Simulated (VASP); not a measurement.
A run of VASP 6.6.1 is set up as follows.

INCAR

```
PREC = Accurate
ENCUT = 600
EDIFF = 1E-7
ISMEAR = 0
SIGMA = 0.15
LREAL = False
LASPH = True
NELM = 150
ALGO = Normal
ISIF = 3
LWAVE = False
LCHARG = False
ISPIN = 2
MAGMOM = 1 1 0 0 0 0 0
LORBIT = 11
LMAXMIX = 4
GGA = PE
IBRION = 2
NSW = 36
EDIFFG = -0.08
```

File KPOINTS:

```
Automatic mesh
0
Gamma
  2 2 4
```

File POSCAR:

```
Ti2WO4
1.0
    5.2979921900      0.0000000000      0.0000000000
    0.0000000000      5.2979921900      0.0000000000
    0.0000000000      0.0000000000      3.0812591000
Ti W O
2 1 4
Direct
    0.5000000000      0.0000000000      0.5000000000
    0.0000000000      0.5000000000      0.5000000000
    0.0000000000      0.0000000000      0.0000000000
    0.2332299900      0.2332299900      0.0000000000
    0.7667700100      0.2332299900      0.0000000000
    0.7667700100      0.7667700100      0.0000000000
    0.2332299900      0.7667700100      0.0000000000
```

Potentials or basis: VASP PAW PBE potentials, release 64 (Ti_sv, W_sv, O).

Launch:

```bash
$ cat potpaw_PBE.64/Ti_sv/POTCAR potpaw_PBE.64/W_sv/POTCAR potpaw_PBE.64/O/POTCAR > POTCAR
$ mpirun -np 1 vasp_std > vasp.out
```

Q: Estimate the net moment.

A: 0.00 μB per cell.

Q: What does it give for the relaxed cell?

A: a = 5.256 Å, b = 5.256 Å, c = 2.758 Å, α = 90.00°, β = 90.00°, γ = 90.00°.

Forces on the atoms (eV/Å):
```
Ti   0.000  0.000  0.000
Ti   0.000  0.000  0.000
W    0.000  0.000  0.000
O    0.010  0.010  0.000
O   -0.010  0.010  0.000
O   -0.010 -0.010  0.000
O    0.010 -0.010  0.000
```

Caveat: the k points lie up to 0.60 Å⁻¹ apart in the final cell, too coarse for converged energies and pressures of a metal.

The PBE cell relaxation behind this (7 atoms in its input) needed 23 min on one MPI rank of Intel Xeon Platinum 8259CL (Skylake/Cascade Lake). The host was shared with other jobs, which can slow a run.
